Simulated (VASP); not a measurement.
SnSe2: single point with PBE

The system is SnSe2.

```
CELL_PARAMETERS angstrom
3.81100 0.00000 0.00000
-1.90550 3.30042 0.00000
0.00000 0.00000 6.13600
ATOMIC_POSITIONS crystal
Sn 0.00000 0.00000 0.00000
Se 0.33333 0.66667 0.24900
Se 0.66667 0.33333 0.75100
```

```json
{"Program": "VASP 6.6.1", "Task": "single point", "Functional": "PBE", "Potentials or basis": "VASP PAW PBE potentials, release 64 (Sn_d, Se)", "Cutoff": "500 eV", "k mesh": "6 × 6 × 2", "Occupations": "gaussian, width 0.05 eV", "Spin": "no spin polarisation"}
```

* Pressure: 5.6 GPa
* Largest force: 0.802 eV/Å
* Band gap on the k mesh: 0.87 eV (least direct gap 1.09 eV)

Forces on the atoms (eV/Å):
```
Sn   0.000  0.000  0.000
Se   0.000  0.000  0.802
Se   0.000  0.000 -0.802
```

Stress tensor (GPa, compression positive):
```
5.22 0.00 0.00
0.00 5.22 0.00
0.00 0.00 6.43
```

Levels at points of the mesh, in eV from the valence-band top:
```
           k point  band 9  band 10  band 11  band 12  band 13  band 14  band 15  band 16  band 17  band 18
(0.00, 0.00, 0.00)   -0.70    -0.70    -0.39    -0.39     0.00     1.09     2.95     4.64     4.64     8.13
(0.50, 0.00, 0.00)   -4.48    -2.90    -2.68    -1.19    -0.30     1.16     3.80     5.45     5.49     7.28
(0.00, 0.00, 0.50)   -2.04    -0.79    -0.79    -0.24    -0.24     2.45     2.92     4.37     4.37     8.17
(0.50, 0.00, 0.50)   -4.92    -2.51    -1.99    -0.83    -0.69     0.87     4.26     4.85     5.84     6.36
```

Run time: 20 s on 1 thread of AMD EPYC 7R13, on a shared host, peak memory 0.19 GiB.

Caveat: the k points lie up to 0.51 Å⁻¹ apart; spin-orbit coupling is left out, which moves the levels of the heavy elements; this functional lacks dispersion, which binds layers or chains, so the pressure and a relaxed spacing across them are unreliable. A k mesh can miss the band edges.
